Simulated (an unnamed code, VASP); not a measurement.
# One calculation of V, two programs

```
CELL_PARAMETERS angstrom
0.00000 1.91066 1.91066
1.91066 0.00000 1.91066
1.91066 1.91066 0.00000
ATOMIC_POSITIONS crystal
V 0.00000 0.00000 0.00000
```

Change from the starting cell: volume scaled by 1.025, PAW files.

Alike in both runs: task electric field gradients; functional PBE; k mesh 16 × 16 × 16; occupations fermi-dirac, width 0.05 eV; collinear spin.

|  | VASP | unnamed code |
| --- | --- | --- |
| version | VASP 6.6.1 | unnamed code |
| potentials or method | VASP PAW PBE potentials, release 64 (V_sv) | PAW with the unnamed code's default frozen-core files, scalar-relativistic |
| plane-wave cutoff (eV) | 520 | 420 |
| valence electrons in the cell | 13 | 13 |

```csv
,VASP,unnamed code,unnamed code less VASP
pressure (GPa),-0.4,-0.6,-0.21
net moment per atom (μB),0.00,0.00,0.000
```

The unnamed code's warnings: seeded moment not kept.

Time and hardware:

|  | VASP | unnamed code |
| --- | --- | --- |
| wall time | not given | 7.2 s |
| run on | 1 core | 1 thread |
| processor | Intel Xeon 6975P-C (Granite Rapids) | Intel Xeon 6975P-C (Granite Rapids) |
| launch command | `mpirun -np 1 vasp_std > vasp.out` | `dft run input.yaml --threads 1 --pin off --max-ram 3072MiB --backend cpu --events-out ev --progress --plain --runs-dir out` |

Each run was timed once on a host shared with other jobs, which can slow it. A run may also have computed things that aren't shown. The unnamed code was a development build.
